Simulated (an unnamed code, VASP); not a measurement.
## Two plane-wave programs on LuMnCdF

INCAR

```
PREC = Accurate
ENCUT = 700
EDIFF = 1E-6
ISMEAR = -1
SIGMA = 0.1
LREAL = False
LASPH = True
NELM = 120
ALGO = Normal
ISIF = 2
LWAVE = False
LCHARG = False
GGA = PE
NBANDS = 77
GGA_COMPAT = False
```

File KPOINTS:

```
regular mesh
0
Gamma
  5 5 2
```

File POSCAR:

```
LuMnCdF
1.0
    4.1071900000      0.0000000000      0.0000000000
    0.0000000000      4.1071900000      0.0000000000
    0.0000000000      0.0000000000      9.3400840000
Lu Mn Cd F
2 2 2 2
Direct
    0.2500000000      0.2500000000      0.3334300000
    0.7500000000      0.7500000000      0.6665700000
    0.2500000000      0.7500000000      0.0000000000
    0.7500000000      0.2500000000      0.0000000000
    0.7500000000      0.7500000000      0.1444000000
    0.2500000000      0.2500000000      0.8556000000
    0.2500000000      0.7500000000      0.5000000000
    0.7500000000      0.2500000000      0.5000000000
```

Input for the unnamed code:

```yaml
crystal:
  lattice:
    - [4.10719, 0.0, 0.0]
    - [0.0, 4.10719, 0.0]
    - [0.0, 0.0, 9.340084]
  atoms:
    - { symbol: Lu, position: [0.25, 0.25, 0.33343] }
    - { symbol: Lu, position: [0.75, 0.75, 0.66657] }
    - { symbol: Mn, position: [0.25, 0.75, 0.0] }
    - { symbol: Mn, position: [0.75, 0.25, 0.0] }
    - { symbol: Cd, position: [0.75, 0.75, 0.1444] }
    - { symbol: Cd, position: [0.25, 0.25, 0.8556] }
    - { symbol: F, position: [0.25, 0.75, 0.5] }
    - { symbol: F, position: [0.75, 0.25, 0.5] }
  symmetry: { tolerance: 0.0003 }
kpoints:
  mp_grid: { grid: [5, 5, 2], shift: [0, 0, 0] }
magnetization:
  spin_polarized: false
scf:
  occupations: { method: fermi_dirac }
hamiltonian:
  pseudopotentials: { kind: paw }
  xc: pbe
basis:
  ecutwfc: 420
output:
  forces: true
  stress: true
  eigenvalues: true
  write_density: true
  write_potential: true
  elf: true
  volumetric_format: npy
```

Alike in both runs: task single point; functional PBE; k mesh 5 × 5 × 2; no spin polarisation.

|  | VASP | unnamed code |
| --- | --- | --- |
| version | VASP 6.6.1 | unnamed code |
| potentials or method | VASP PAW PBE potentials, release 64 (Lu, Mn_sv, Cd_sv_GW, F) | PAW plane waves |
| plane-wave cutoff (eV) | 700 | 420 |
| occupations | fermi-dirac, width 0.1 eV | fermi-dirac |
| valence electrons in the cell | 134 | 134 |

|  | VASP | unnamed code | unnamed code less VASP |
| --- | --- | --- | --- |
| gap on the k mesh at the Fermi level (eV) | none | none | - |
| pressure (GPa) | -4.6 | -4.5 | +0.13 |
| traceless stress, the component that is largest in VASP (GPa) | -1.47 | -1.48 | -0.014 |
| rms of the force components (eV/Å) | 0.983 | 0.984 | +0.0020 |

Atom by atom the forces differ by 0.006 eV/Å (rms over components). A gap of «none» marks a metal or a gap that the smearing closes.

Neither program's run includes spin-orbit coupling.

Time and hardware:

- unnamed code: 20 s of wall time on 1 thread of an Arm Neoverse V2, started by `dft run input.yaml --threads 1 --pin off --max-ram 2560MiB --backend cpu --events-out ev --progress --plain --runs-dir out`.

Each time is that of a single run on a shared host, so it is rough. A run may also have computed things that aren't shown. The unnamed code was a development build. These times show the scale of the cost.
